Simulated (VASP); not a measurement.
Here is a VASP 6.6.1 calculation.

File INCAR:

```
SYSTEM = MgS
PREC = Accurate ; ENCUT = 600
EDIFF = 1E-6 ; ISMEAR = 0
SIGMA = 0.02 ; LREAL = .FALSE.
LASPH = .TRUE. ; NELM = 120
ALGO = Normal ; ISIF = 2
LWAVE = .FALSE. ; LCHARG = .FALSE.
GGA = PS ; NBANDS = 11
GGA_COMPAT = .FALSE.
```

Contents of KPOINTS:

```
regular mesh
0
G
  6 6 6
  0 0 0
```

File POSCAR:

```
MgS
1.0
    0.0000000000      2.8539585523      2.7979399370
    2.8539585523      0.0000000000      2.7979399370
    2.8539585523      2.8539585523      0.0000000000
Mg S
1 1
Direct
    0.0000000000      0.0000000000      0.0000000000
    0.2500000000      0.2500000000      0.2500000000
```

Potentials or basis: VASP PAW PBE potentials, release 64 (Mg, S).

Command:

```bash
$ cat potpaw_PBE.64/Mg/POTCAR potpaw_PBE.64/S/POTCAR > POTCAR
$ mpirun -np 1 vasp_std > vasp.out
```

**Question.** Estimate the band gap on the k mesh.

**Answer.** 3.24 eV.

**Question.** What does it give for the pressure?

**Answer.** -0.6 GPa.

Stress tensor (GPa, compression positive):
```
-0.76  0.00  0.00
 0.00 -0.76  0.00
 0.00  0.00 -0.39
```

Caveat: the cell differs from its parent crystal (strained cell); the PAW data sets were made with another functional, which shifts forces and pressure a little. A k mesh can miss the band edges.

Time and hardware: the PBEsol single point behind this (2 atoms in its input) took 26 s of wall time on one MPI rank of Intel Xeon 8481C. The host was shared with other jobs, which can slow a run.
